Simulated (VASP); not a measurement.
ZnO, 4 atoms in the cell. The structure is hexagonal, space group P6_3mc (No. 186). Conventional cell: a = 3.279 Å, b = 3.279 Å, c = 5.293 Å, α = 90.00°, β = 90.00°, γ = 120.00°. Zn (site symmetry 3m) has 4 O at 2.00 to 2.01 Å within 2.6 Å. Within 2.6 Å of O (site symmetry 3m) lie 4 Zn at 2.00 to 2.01 Å. 

| Item | Value |
| --- | --- |
| Program | VASP 6.6.1 |
| Task | single point |
| Functional | PBE |
| Potentials or basis | VASP PAW PBE potentials, release 64 (Zn, O) |
| Cutoff | 600 eV |
| k mesh | 9 × 9 × 6 |
| Occupations | gaussian, width 0.02 eV |
| Spin | no spin polarisation |
| Dipole correction | no |
| Further INCAR settings | ALGO = Normal; EDIFF = 1e-06; NBANDS = 26 |

Potentials or basis: VASP PAW PBE potentials, release 64 (Zn, O).

Launch:

```console
$ cat potpaw_PBE.64/Zn/POTCAR potpaw_PBE.64/O/POTCAR > POTCAR
$ mpirun -np 1 vasp_std > vasp.out
```

Hardware: 1 thread of Intel Xeon 8481C (shared host).

Estimate the wall time of this run.

Run time: 2.9 min on 1 thread of Intel Xeon 8481C, on a shared host, peak memory 0.21 GiB. Counts: scf iterations 15, k points 48.
